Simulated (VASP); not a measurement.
# Sn3C (R3m) in VASP: a series of runs

The runs below take Sn3C through single point, with PBE, LDA.

All numbers are computed with VASP 6.6.1; they aren't measurements. Logs are shortened: lines on timing, memory, paths and dates and some standing lists are left out, and cuts for length are marked.

## Step 1: The cell of the first run

It takes space group R3m (No. 160, trigonal). Conventional cell: a = 3.978 Å, b = 3.978 Å, c = 21.678 Å, α = 90.00°, β = 90.00°, γ = 120.00°. C (site symmetry 3m) has 4 Sn at 2.20 to 2.37 Å within 2.9 Å. Within 3.6 Å of Sn (site symmetry 3m) lie 4 Sn at 2.76 to 2.90 Å. Sn (site symmetry 3m) has 3 C at 2.37 Å and 1 Sn at 2.90 Å within 3.1 Å. Within 2.9 Å of Sn (site symmetry 3m) lie 1 C at 2.20 Å and 3 Sn at 2.76 Å.

## Step 2: Single point, PBE

INCAR reads:

```
SYSTEM = Sn3C
ALGO = Normal
EDIFF = 1E-6
ENCUT = 600
GGA = PE
GGA_COMPAT = .FALSE.
ISIF = 2
ISMEAR = -1
LASPH = .TRUE.
LCHARG = .TRUE.
LELF = .TRUE.
LREAL = .FALSE.
LVHAR = .TRUE.
LWAVE = .FALSE.
NBANDS = 31
NELM = 120
PREC = Accurate
SIGMA = 0.02
```

KPOINTS reads:

```
k-points
0
G
  4 4 4
  0 0 0
```

POSCAR reads:

```
Sn3C
1.0
    1.9889269009      1.1483074816      7.2261631390
   -1.9889269009      1.1483074816      7.2261631390
    0.0000000000     -2.2966149632      7.2261631390
C Sn
1 3
Direct
    0.9993786088     -0.0006213912     -0.0006213912
    0.4934145481      0.4934145481      0.4934145481
    0.3594778857      0.3594778857      0.3594778857
    0.8977289575      0.8977289575      0.8977289575
```

Potentials or basis: VASP PAW PBE potentials, release 64 (C, Sn_d).

Launch:

```bash
> cat potpaw_PBE.64/C/POTCAR potpaw_PBE.64/Sn_d/POTCAR > POTCAR
> mpirun -np 1 vasp_std > vasp.out
```

OUTCAR:

```text
SYSTEM = Sn3C
   EDIFF = 1E-6
   ENCUT = 600
   GGA = PE
   ISIF = 2
   ISMEAR = -1
   LASPH = .TRUE.
   LREAL = .FALSE.
   NELM = 120
   PREC = Accurate

 ion  position               nearest neighbor table
   1  0.999  0.999  0.999-   4 2.20   3 2.37   3 2.37   3 2.37
   2  0.493  0.493  0.493-   4 2.76   4 2.76   4 2.76   3 2.90
   3  0.359  0.359  0.359-   1 2.37   1 2.37   1 2.37   2 2.90   4 3.61   4 3.61   4 3.61
   4  0.898  0.898  0.898-   1 2.20   2 2.76   2 2.76   2 2.76   3 3.61   3 3.61   3 3.61

  LATTYP: Found a trigonal (rhomboedric) cell.
 ALAT       =     7.5823396126
 COS(alpha) =     0.8623864577

  Lattice vectors:

 A1 = (   1.9889269009,   1.1483074816,   7.2261631390)
 A2 = (  -1.9889269009,   1.1483074816,   7.2261631390)
 A3 = (   0.0000000000,  -2.2966149632,   7.2261631390)

Analysis of symmetry for initial positions (statically):
=====================================================================
 Subroutine PRICEL returns:
 Original cell was already a primitive cell.

 Routine SETGRP: Setting up the symmetry group for a
 trigonal (rhombohedral) supercell.

 Subroutine GETGRP returns: Found  6 space group operations
 (whereof  6 operations were pure point group operations)
 out of a pool of 12 trial point group operations.

The static configuration has the point symmetry C_3v.

Analysis of symmetry for dynamics (positions and initial velocities):
=====================================================================
 Subroutine PRICEL returns:
 Original cell was already a primitive cell.

 Routine SETGRP: Setting up the symmetry group for a
 trigonal (rhombohedral) supercell.

 Subroutine GETGRP returns: Found  6 space group operations
 (whereof  6 operations were pure point group operations)
 out of a pool of 12 trial point group operations.

The dynamic configuration has the point symmetry C_3v.

 Subroutine INISYM returns: Found  6 space group operations
 (whereof  6 operations are pure point group operations),
 and found     1 'primitive' translations

----------------------------------------------------------------------------------------

                                     Primitive cell

  volume of cell :      99.0230

  direct lattice vectors                    reciprocal lattice vectors
     1.988926901  1.148307482  7.226163139     0.251391843  0.145141148  0.046128675
    -1.988926901  1.148307482  7.226163139    -0.251391843  0.145141148  0.046128675
     0.000000000 -2.296614963  7.226163139     0.000000000 -0.290282297  0.046128675

  length of vectors
     7.582339613  7.582339613  7.582339613     0.293924593  0.293924593  0.293924593

  position of ions in fractional coordinates (direct lattice)
     0.999378609  0.999378609  0.999378609
     0.493414548  0.493414548  0.493414548
     0.359477886  0.359477886  0.359477886
     0.897728958  0.897728958  0.897728958

  ion indices of the primitive-cell ions
   primitive index   ion index
                 1           1
                 2           2
                 3           3
                 4           4

----------------------------------------------------------------------------------------

 KPOINTS: k-points

Automatic generation of k-mesh.
 Grid dimensions read from file:
 generate k-points for:    4    4    4

 Generating k-lattice:

  Cartesian coordinates                     Fractional coordinates (reciprocal lattice)
     0.062847961  0.036285287  0.011532169     0.250000000  0.000000000  0.000000000
    -0.062847961  0.036285287  0.011532169     0.000000000  0.250000000  0.000000000
     0.000000000 -0.072570574  0.011532169     0.000000000  0.000000000  0.250000000

  Length of vectors
     0.073481148  0.073481148  0.073481148

  Shift w.r.t. Gamma in fractional coordinates (k-lattice)
     0.000000000  0.000000000  0.000000000

 Subroutine IBZKPT returns following result:
 ===========================================

 Found     13 irreducible k-points:

 Following reciprocal coordinates:
            Coordinates               Weight
  0.000000  0.000000  0.000000      1.000000
  0.250000  0.000000  0.000000      6.000000
  0.500000  0.000000  0.000000      3.000000
  0.250000  0.250000  0.000000      6.000000
  0.500000  0.250000 -0.000000     12.000000
 -0.250000  0.250000  0.000000      6.000000
  0.500000  0.500000  0.000000      3.000000
  0.250000  0.250000  0.250000      2.000000
  0.500000  0.250000  0.250000      6.000000
 -0.250000  0.250000  0.250000      6.000000
  0.500000  0.500000  0.250000      6.000000
 -0.250000  0.500000  0.250000      6.000000
  0.500000  0.500000  0.500000      1.000000
   k-points           NKPTS =     13   k-points in BZ     NKDIM =     13   number of bands    NBANDS=     31
   number of dos      NEDOS =    301   number of ions     NIONS =      4
   total plane-waves  NPLWV = 262144
   dimension x,y,z NGX =    64 NGY =   64 NGZ =   64
   dimension x,y,z NGXF=   128 NGYF=  128 NGZF=  128
   ions per type =               1   3
   NGX,Y,Z   is equivalent  to a cutoff of  14.03, 14.03, 14.03 a.u.
   NGXF,Y,Z  is equivalent  to a cutoff of  28.06, 28.06, 28.06 a.u.
 SYSTEM =  Sn3C
   PREC   = accura    normal or accurate (medium, high low for compatibility)
   ISTART =      0    job   : 0-new  1-cont  2-samecut
   ICHARG =      2    charge: 1-file 2-atom 10-const
   ISPIN  =      1    spin polarized calculation?
   LNONCOLLINEAR =      F non collinear calculations
   LSORBIT =      F    spin-orbit coupling
   LASPH  =      T    aspherical Exc in radial PAW
   ENCUT  =  600.0 eV  44.10 Ry    6.64 a.u.  15.14 15.14 15.14*2*pi/ulx,y,z
   NELM   =    120;   NELMIN=  2; NELMDL= -5     # of ELM steps
   EDIFF  = 0.1E-05   stopping-criterion for ELM
   LREAL  =      F    real-space projection
   EDIFFG = 0.1E-04   stopping-criterion for IOM
   NSW    =      0    number of steps for IOM
   IBRION =     -1    ionic relax: 0-MD 1-quasi-New 2-CG
   NFREE  =      0    steps in history (QN), initial steepest desc. (CG)
   ISIF   =      2    stress and relaxation
   ISYM   =      2    0-nonsym 1-usesym 2-fastsym
   POTIM  = 0.5000    time-step for ionic-motion
   TEBEG  =    0.0;   TEEND  =   0.0 temperature during run
   PSTRESS=    0.0 pullay stress
   NELECT =      46.0000    total number of electrons
   NUPDOWN=      -1.0000    fix difference up-down
   EMIN   =  10.00;   EMAX   =-10.00  energy-range for DOS
   EFERMI =   0.00;   METHOD = LEGACY
   ISMEAR =    -1;   SIGMA  =   0.02  broadening in eV -4-tet -1-fermi 0-gaus
   EFERMI_NEDOS =   21; number of points for ismear=-14 and -15
   IALGO  =     38    algorithm
   IMIX   =      4    mixing-type and parameters
     AMIX     =   0.40;   BMIX     =  1.00
     AMIX_MAG =   1.60;   BMIX_MAG =  1.00
  volume/ion in A,a.u.               =      24.76       167.06
  Fermi-wavevector in a.u.,A,eV,Ry     =   1.267892  2.395968 21.872031  1.607549
  Thomas-Fermi vector in A             =   2.401015
   LORBIT       =      0    0 simple, 1 ext, 2 COOP (PROOUT), +10 PAW based schemes
   GGA     = PE    functional components
   LHFCALC =     F    Hartree Fock is set to
   AEXX    =    0.0000 exact exchange contribution
   IVDW    =     0    specifies the selected vdW correction
   LEPSILON=     F    determine dielectric tensor
   LRPA    =     F    only Hartree local field effects (RPA)
 non-spin polarized calculation
  energy-cutoff  :      600.00
  volume of cell :       99.02
 maximum number of plane-waves:      3318
 NGX is ok and might be reduce to    64

 number of electron      46.0000001 magnetization

 Free energy of the ion-electron system (eV)
  ---------------------------------------------------
  ext. energy  EPLUGINS =         0.00000000
  ---------------------------------------------------
  free energy    TOTEN  =       -17.52077041 eV

  energy without entropy =      -17.51506405  energy(sigma->0) =      -17.51791723

 E-fermi :   7.0833     XC(G=0):  -9.7193

 val. band max:        6.9273289108   @ k =   0.2500   0.0000   0.0000
 cond. band min:       7.0985808511   @ k =  -0.2500   0.2500   0.2500
 fundamental gap:      0.1712519403
 Fermi energy:         7.0832749271

 k-point     1 :       0.0000    0.0000    0.0000
  band No.  band energies     occupation
      1     -15.1180      2.00000
      2     -15.0170      2.00000
      3     -15.0170      2.00000
      4     -15.0073      2.00000
      5     -15.0073      2.00000
      6     -14.9622      2.00000
[... 23 lines left out ...]
     30      11.2772      0.00000
     31      11.6883      0.00000

 k-point     2 :       0.2500    0.0000    0.0000
  band No.  band energies     occupation
      1     -15.1057      2.00000
      2     -15.0334      2.00000
      3     -15.0285      2.00000
      4     -14.9756      2.00000
      5     -14.9728      2.00000
      6     -14.9458      2.00000
[... 23 lines left out ...]
     30      12.2550      0.00000
     31      12.6930      0.00000

 k-point     3 :       0.5000    0.0000    0.0000
  band No.  band energies     occupation
      1     -15.0932      2.00000
      2     -15.0404      2.00000
      3     -15.0401      2.00000
      4     -14.9749      2.00000
      5     -14.9528      2.00000
      6     -14.9289      2.00000
[... 23 lines left out ...]
     30      12.0549      0.00000
     31      13.1830      0.00000

 k-point     4 :       0.2500    0.2500    0.0000
  band No.  band energies     occupation
      1     -15.1058      2.00000
      2     -15.0347      2.00000
      3     -15.0178      2.00000
      4     -14.9935      2.00000
      5     -14.9711      2.00000
      6     -14.9449      2.00000
[... 261 lines left out ...]
     30      12.8943      0.00000
     31      13.2946      0.00000

 k-point    12 :      -0.2500    0.5000    0.2500
  band No.  band energies     occupation
      1     -15.0915      2.00000
      2     -15.0399      2.00000
      3     -15.0304      2.00000
      4     -14.9760      2.00000
      5     -14.9593      2.00000
      6     -14.9375      2.00000
[... 23 lines left out ...]
     30      13.5282      0.00000
     31      13.7725      0.00000

 k-point    13 :       0.5000    0.5000    0.5000
  band No.  band energies     occupation
      1     -15.1127      2.00000
      2     -15.0484      2.00000
      3     -15.0484      2.00000
      4     -14.9711      2.00000
      5     -14.9711      2.00000
      6     -14.9639      2.00000
[... 23 lines left out ...]
     30      11.4300      0.00000
     31      12.7914      0.00000

------------------------ aborting loop because EDIFF is reached ----------------------------------------

  FORCE on cell =-STRESS in cart. coord.  units (eV):
  Direction    XX          YY          ZZ          XY          YZ          ZX
  --------------------------------------------------------------------------------------
  -------------------------------------------------------------------------------------
  Total        1.1004131      1.1004131      1.5716902      0.0000000      0.0000000      0.0000000
  in kB       17.8045209     17.8045209     25.4297152      0.0000000      0.0000000      0.0000000
  external PRESSURE =      20.3462523 kB  Pullay stress =       0.0000000 kB

 VOLUME and BASIS-vectors are now :
 -----------------------------------------------------------------------------
  energy-cutoff  :      600.00
  volume of cell :       99.02
      direct lattice vectors                 reciprocal lattice vectors
     1.988926901  1.148307482  7.226163139     0.251391843  0.145141148  0.046128675
    -1.988926901  1.148307482  7.226163139    -0.251391843  0.145141148  0.046128675
     0.000000000 -2.296614963  7.226163139     0.000000000 -0.290282297  0.046128675

 POSITION                                       TOTAL-FORCE (eV/Angst)
 -----------------------------------------------------------------------------------
      0.00000      0.00000     21.66502         0.000000      0.000000      0.022621
      0.00000      0.00000     10.69648         0.000000      0.000000     -0.451582
      0.00000      0.00000      7.79294         0.000000      0.000000     -0.059063
      0.00000      0.00000     19.46141         0.000000     -0.000000      0.488024
 -----------------------------------------------------------------------------------
    total drift:                               -0.000000     -0.000000      0.000204

  FREE ENERGIE OF THE ION-ELECTRON SYSTEM (eV)
  ---------------------------------------------------
  free  energy   TOTEN  =       -17.5207704130 eV

  energy  without entropy=      -17.5150640469  energy(sigma->0) =      -17.51791723
```

Run time: 4 min. Hardware: 1 thread of Intel Xeon 8259CL, shared host; peak memory 0.51 GiB.

Results:

* Free energy: -17.5208 eV
* Pressure: 2.0 GPa
* Largest force: 0.488 eV/Å
* Band gap on the k mesh: zero (bands 23 and 24 overlap by 1.90 eV)

Forces in eV/Å, atoms in the order of the input:
```
C    0.000  0.000  0.023
Sn   0.000  0.000 -0.452
Sn   0.000  0.000 -0.059
Sn   0.000  0.000  0.488
```

Caveat: the k points lie up to 0.46 Å⁻¹ apart, too coarse for converged energies and pressures of a metal; spin-orbit coupling is left out, which moves the levels of the heavy elements.

## Step 3: Single point, LDA

INCAR reads:

```
ALGO = Normal
EDIFF = 1E-6
ENCUT = 600
GGA = CA
GGA_COMPAT = False
ISIF = 2
ISMEAR = -1
LASPH = True
LCHARG = True
LELF = True
LREAL = False
LVHAR = True
LWAVE = False
NBANDS = 31
NELM = 120
PREC = Accurate
SIGMA = 0.02
```

KPOINTS reads:

```
k-points
0
Gamma
  4 4 4
```

POSCAR is that of step 2.

Potentials or basis: VASP PAW LDA potentials, release 64 (C, Sn_d).

Launch:

```bash
> cat potpaw_LDA.64/C/POTCAR potpaw_LDA.64/Sn_d/POTCAR > POTCAR
> mpirun -np 1 vasp_std > vasp.out
```

It took 3.5 min on 1 thread of Intel Xeon 8259CL, shared host; peak memory 0.38 GiB.

Results (log left out):

- Free energy: -20.3090 eV
- Pressure: -2.5 GPa
- Largest force: 0.406 eV/Å
- Band gap on the k mesh: zero (bands 23 and 24 overlap by 1.82 eV)

Forces on the atoms (eV/Å):
```
C    0.000  0.000 -0.113
Sn   0.000  0.000 -0.228
Sn   0.000  0.000 -0.065
Sn   0.000  0.000  0.406
```

Levels at points of the mesh, in eV from the Fermi level:
| k point | band 20 | band 21 | band 22 | band 23 | band 24 | band 25 | band 26 | band 27 |
| --- | --- | --- | --- | --- | --- | --- | --- | --- |
| (0.00, 0.00, 0.00) | -2.12 | -2.12 | -1.41 | 1.17 | 1.29 | 1.29 | 3.18 | 3.18 |
| (0.50, 0.00, 0.00) | -4.05 | -3.85 | -3.26 | -0.97 | 0.44 | 1.51 | 2.38 | 2.66 |
| (0.50, 0.50, 0.00) | -3.52 | -3.35 | -1.84 | -0.65 | -0.65 | -0.28 | 1.04 | 3.63 |
| (0.50, 0.50, 0.50) | -2.09 | -2.09 | -1.07 | 1.01 | 1.01 | 2.22 | 3.54 | 3.66 |

Caveat: the k points lie up to 0.46 Å⁻¹ apart, too coarse for converged energies and pressures of a metal; spin-orbit coupling is left out, which moves the levels of the heavy elements.

(Continued in part 2 of 2.)

The gap in the log of VASP goes by the Fermi energy; the results here count the filled bands.